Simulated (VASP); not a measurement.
# TiS2F in VASP: further runs

Runs on TiS2F. Level: PBE+D3(BJ). Tasks: single point.

All numbers are computed with VASP 6.6.1; they aren't measurements. Logs are shortened: lines on timing, memory, paths and dates and some standing lists are left out, and cuts for length are marked.

### Step 1. The cell of the first run

The cell holds a slab with vacuum, 4 atoms: a = 3.372 Å, b = 3.372 Å, c = 18.361 Å, α = 90.00°, β = 90.00°, γ = 120.00°.

### Step 2. Single point, PBE+D3(BJ), collinear spin

Input file INCAR:

```
SYSTEM = TiS2F
PREC = Accurate
ENCUT = 520
EDIFF = 1E-6
ISMEAR = 0
SIGMA = 0.1
LREAL = .FALSE.
LASPH = .TRUE.
NELM = 200
ALGO = Normal
ISIF = 2
LWAVE = .FALSE.
LCHARG = .TRUE.
ISPIN = 2
MAGMOM = 0 0 0 1
LORBIT = 11
LMAXMIX = 4
LDIPOL = .TRUE.
IDIPOL = 3
DIPOL = 0.5 0.5 0.335
GGA = PE
IVDW = 12
LELF = .TRUE.
LVHAR = .TRUE.
LVACPOTAV = .TRUE.
NBANDS = 28
GGA_COMPAT = .FALSE.
NELMDL = -8
```

Input file KPOINTS:

```
Automatic mesh
0
G
  9 9 1
  0 0 0
```

Input file POSCAR:

```
TiS2F
1.0
    3.3716043668      0.0000000000      0.0000000000
   -1.6858021834      2.9198950331      0.0000000000
    0.0000000000      0.0000000000     18.3606167542
Ti S F
1 2 1
Direct
    0.0000000000      0.0000000000      0.2957584949
    0.3333333333      0.6666666667      0.3736593844
    0.6666666667      0.3333333333      0.2178576054
    0.3333333333      1.0000000000      0.4507950648
```

Potentials or basis: VASP PAW PBE potentials, release 64 (Ti_sv, S, F).

Started as:

```sh
$ cat potpaw_PBE.64/Ti_sv/POTCAR potpaw_PBE.64/S/POTCAR potpaw_PBE.64/F/POTCAR > POTCAR
$ mpirun -np 1 vasp_std > vasp.out
```

OUTCAR:

```text
SYSTEM = TiS2F
   PREC = Accurate
   ENCUT = 520
   EDIFF = 1E-6
   ISMEAR = 0
   LREAL = .FALSE.
   LASPH = .TRUE.
   NELM = 200
   ISIF = 2
   ISPIN = 2
   LORBIT = 11
   GGA = PE
   IVDW = 12
   NELMDL = -8
 IVDW          = 12

 ion  position               nearest neighbor table
   1  0.000  0.000  0.296-   2 2.42   3 2.42   2 2.42   3 2.42   3 2.42   2 2.42
   2  0.333  0.667  0.374-   4 1.81   1 2.42   1 2.42   1 2.42
   3  0.667  0.333  0.218-   1 2.42   1 2.42   1 2.42
   4  0.333  0.000  0.451-   2 1.81

  LATTYP: Found a hexagonal cell.
 ALAT       =     3.3716043668
 C/A-ratio  =     5.4456616960

  Lattice vectors:

 A1 = (   3.3716043668,   0.0000000000,   0.0000000000)
 A2 = (  -1.6858021834,   2.9198950331,   0.0000000000)
 A3 = (   0.0000000000,   0.0000000000,  18.3606167542)

Analysis of symmetry for initial positions (statically):
=====================================================================
 Subroutine PRICEL returns:
 Original cell was already a primitive cell.

 Routine SETGRP: Setting up the symmetry group for a
 hexagonal supercell.

 Subroutine GETGRP returns: Found  1 space group operations
 (whereof  1 operations were pure point group operations)
 out of a pool of 24 trial point group operations.

The static configuration has the point symmetry C_1 .

Analysis of symmetry for dynamics (positions and initial velocities):
=====================================================================
 Subroutine PRICEL returns:
 Original cell was already a primitive cell.

 Routine SETGRP: Setting up the symmetry group for a
 hexagonal supercell.

 Subroutine GETGRP returns: Found  1 space group operations
 (whereof  1 operations were pure point group operations)
 out of a pool of 24 trial point group operations.

The dynamic configuration has the point symmetry C_1 .

Analysis of structural, dynamic, and magnetic symmetry:
=====================================================================
 Subroutine PRICEL returns:
 Original cell was already a primitive cell.

 Routine SETGRP: Setting up the symmetry group for a
 hexagonal supercell.

 Subroutine GETGRP returns: Found  1 space group operations
 (whereof  1 operations were pure point group operations)
 out of a pool of 24 trial point group operations.

The overall configuration has the point symmetry C_1 .

 Subroutine INISYM returns: Found  1 space group operations
 (whereof  1 operations are pure point group operations),
 and found     1 'primitive' translations

[... 130 lines left out ...]
 Gauss-broadening in eV      SIGMA  =   0.10
  energy-cutoff  :      520.00
  volume of cell :      180.76
 maximum number of plane-waves:      4894
 NGX is ok and might be reduce to    28
   NGX = 13   NGY = 13   NGZ = 69

 dipolmoment           0.000000      0.000000     -0.016991 electrons x Angstroem

 number of electron      30.9999998 magnetization       0.7748925

 dipolmoment           0.000000      0.000000      0.097531 electrons x Angstroem

 Free energy of the ion-electron system (eV)
  ---------------------------------------------------
  ext. energy  EPLUGINS =         0.00000000
  ---------------------------------------------------
  free energy    TOTEN  =       -22.10344186 eV

  energy without entropy =      -22.09191173  energy(sigma->0) =      -22.09767679

 E-fermi :  -2.5576     XC(G=0):  -4.1847

 val. band max:       -2.5691364264   @ k =  -0.4444   0.3333   0.0000
 cond. band min:      -2.5538135411   @ k =   0.2222   0.0000   0.0000
 fundamental gap:      0.0153228853
 Fermi energy:        -2.5576010891

 spin component 1

 k-point     1 :       0.0000    0.0000    0.0000
  band No.  band energies     occupation
      1     -59.9565      1.00000
      2     -36.2164      1.00000
      3     -36.1753      1.00000
      4     -36.1370      1.00000
      5     -25.8716      1.00000
      6     -16.4406      1.00000
[... 709 lines left out ...]
     26       6.9907      0.00000
     27       7.3616      0.00000

 [... further k-points ...]

 spin component 2

 k-point     1 :       0.0000    0.0000    0.0000
  band No.  band energies     occupation
      1     -59.7214      1.00000
      2     -36.0004      1.00000
      3     -35.9200      1.00000
      4     -35.8984      1.00000
      5     -25.5493      1.00000
      6     -16.2585      1.00000
[... 709 lines left out ...]
     26       7.0732      0.00000
     27       7.5034      0.00000

 [... further k-points ...]

 [bands above 27 left out]

------------------------ aborting loop because EDIFF is reached ----------------------------------------

 Edisp (eV)   -0.93315

 E8    (eV) :    -0.3933

  FORCE on cell =-STRESS in cart. coord.  units (eV):
  Direction    XX          YY          ZZ          XY          YZ          ZX
  --------------------------------------------------------------------------------------
  -------------------------------------------------------------------------------------
  Total       0.14893     0.54545     0.16791     0.24829    -1.35114     1.20849
  in kB       1.32009     4.83476     1.48836     2.20076   -11.97621    10.71180
  external pressure =        2.55 kB  Pullay stress =        0.00 kB

 VOLUME and BASIS-vectors are now :
 -----------------------------------------------------------------------------
  energy-cutoff  :      520.00
  volume of cell :      180.76
      direct lattice vectors                 reciprocal lattice vectors
     3.371604367  0.000000000  0.000000000     0.296594704  0.171239032  0.000000000
    -1.685802183  2.919895033  0.000000000     0.000000000  0.342478065  0.000000000
     0.000000000  0.000000000 18.360616754     0.000000000  0.000000000  0.054464401

 POSITION                                       TOTAL-FORCE (eV/Angst)
 -----------------------------------------------------------------------------------
      0.00000      0.00000      5.43031        -0.342250     -0.395214     -0.421370
     -0.00000      1.94660      6.86062        -0.222309      1.211010      0.241155
      1.68580      0.97330      4.00000         0.019070      0.178088      0.144297
      1.12387      0.00000      8.27688         0.545489     -0.993884      0.035918
 -----------------------------------------------------------------------------------
    total drift:                               -0.000558     -0.000046      0.000327

  FREE ENERGIE OF THE ION-ELECTRON SYSTEM (eV)
  ---------------------------------------------------
  free  energy   TOTEN  =       -23.0365868561 eV

  energy  without entropy=      -23.0250567283  energy(sigma->0) =      -23.03082179

 vacuum level on the upper side and lower side of the slab         5.018         3.225

 total charge

# of ion       s       p       d       tot
------------------------------------------
    1        2.189   6.184   1.878  10.251
    2        1.362   2.254   0.000   3.616
    3        1.357   2.368   0.000   3.725
    4        1.759   4.230   0.000   5.989
--------------------------------------------------
tot          6.668  15.036   1.878  23.581

 magnetization (x)

# of ion       s       p       d       tot
------------------------------------------
    1        0.005   0.011   0.235   0.250
    2        0.026   0.090   0.000   0.116
    3        0.001   0.039   0.000   0.040
    4        0.004   0.154   0.000   0.157
--------------------------------------------------
tot          0.036   0.293   0.235   0.564
```

OSZICAR:

```text
N       E                     dE             d eps       ncg     rms          rms(c)
DAV:   1     0.273422426315E+03    0.27342E+03   -0.14095E+04  5120   0.950E+02
DAV:   2     0.108646215610E+02   -0.26256E+03   -0.24371E+03  5504   0.264E+02
DAV:   3    -0.233009256217E+02   -0.34166E+02   -0.33432E+02  7104   0.910E+01
[... 21 lines left out ...]
DAV:  25    -0.221034043278E+02   -0.30534E-04   -0.11468E-06  4804   0.438E-03    0.250E-03
DAV:  26    -0.221034224105E+02   -0.18083E-04   -0.83928E-07  4528   0.342E-03    0.130E-03
DAV:  27    -0.221034312422E+02   -0.88317E-05   -0.20912E-07  4412   0.178E-03    0.872E-04
DAV:  28    -0.221034369477E+02   -0.57054E-05   -0.79770E-08  4244   0.114E-03    0.566E-04
DAV:  29    -0.221034410471E+02   -0.40995E-05   -0.11601E-07  4100   0.114E-03    0.316E-04
DAV:  30    -0.221034418558E+02   -0.80862E-06   -0.33442E-08  4320   0.764E-04
   1 F= -.23036587E+02 E0= -.23030822E+02  d E =-.115301E-01  mag=     0.7749
```

Run time: 30 min. Hardware: 1 thread of Intel Xeon 8259CL, shared host; peak memory 0.62 GiB.

What came out:

| Quantity | Value |
| --- | --- |
| Free energy | -23.0366 eV |
| Largest force | 1.255 eV/Å |
| Net moment | 0.77 μB per cell |
| Site moments | Ti +0.25; S +0.12, +0.04; F +0.16 μB |
| Valence electrons inside the program's atomic spheres | Ti 10.25; S 3.62, 3.73; F 5.99 |
| Dispersion energy per atom | -0.233 eV |

Forces in eV/Å, atoms in the order of the input:
```
Ti  -0.342 -0.395 -0.421
S   -0.222  1.211  0.241
S    0.019  0.178  0.144
F    0.545 -0.994  0.036
```

Caveat: a moment this small can come from the mesh or the smearing; semilocal functionals often make such compounds metallic where correlation or magnetic order opens a gap, which also shifts bond lengths.

### Step 3. Single point, PBE+D3(BJ), collinear spin

Input file INCAR:

```
SYSTEM = TiS2F
PREC = Accurate
ENCUT = 520
EDIFF = 1E-6
ISMEAR = 0
SIGMA = 0.1
LREAL = .False.
LASPH = .True.
NELM = 200
ALGO = Normal
ISIF = 2
LWAVE = .False.
LCHARG = .False.
ISPIN = 2
MAGMOM = 0 0 0 1
LORBIT = 11
LMAXMIX = 4
LDIPOL = .True.
IDIPOL = 3
DIPOL = 0.5 0.5 0.335
GGA = PE
IVDW = 12
NBANDS = 28
GGA_COMPAT = .False.
NELMDL = -8
```

Input file KPOINTS:

```
Automatic mesh
0
Gamma
  9 9 1
  0 0 0
```

Changes to POSCAR since step 2:

```diff
@@ -11,2 +11,2 @@
     0.6666666667      0.3333333333      0.2178576054
-    0.3333333333      1.0000000000      0.4507950648
+    0.5000000000      1.3333333333      0.4511136733
```

Potentials or basis: VASP PAW PBE potentials, release 64 (Ti_sv, S, F).

Started as:

```sh
$ cat potpaw_PBE.64/Ti_sv/POTCAR potpaw_PBE.64/S/POTCAR potpaw_PBE.64/F/POTCAR > POTCAR
$ mpirun -np 1 vasp_std > vasp.out
```

It took 31 min on 1 thread of Intel Xeon 8259CL, shared host; peak memory 0.61 GiB.

The run converged. Its results:

```yaml
Free_energy: -22.5757 eV
Largest_force: 1.377 eV/Å
Net_moment: 0.92 μB per cell
Site_moments: Ti +0.15; S +0.18, +0.06; F +0.33 μB
Valence_electrons_inside_the_program's_atomic_spheres: Ti 10.23; S 3.61, 3.73; F 5.94
Dispersion_energy_per_atom: -0.233 eV
```

Forces on the atoms (eV/Å):
```
Ti  -0.438 -0.041 -0.335
S    1.151 -0.718  0.233
S    0.195 -0.088  0.087
F   -0.908  0.847  0.016
```

Levels at points of the mesh, in eV from the Fermi level:
Spin up:
```tsv
k point	band 12	band 13	band 14	band 15	band 16	band 17	band 18	band 19	band 20	band 21
(0.00, 0.00, 0.00)	-2.18	-1.92	-0.83	0.09	0.49	0.74	0.77	1.42	3.82	4.08
```
Spin down:
```csv
k point,band 12,band 13,band 14,band 15,band 16,band 17,band 18,band 19
"(0.00, 0.00, 0.00)",-1.88,-1.62,-0.50,0.23,0.83,0.86,0.92,1.67
```

Caveat: a moment this small can come from the mesh or the smearing; semilocal functionals often make such compounds metallic where correlation or magnetic order opens a gap, which also shifts bond lengths.
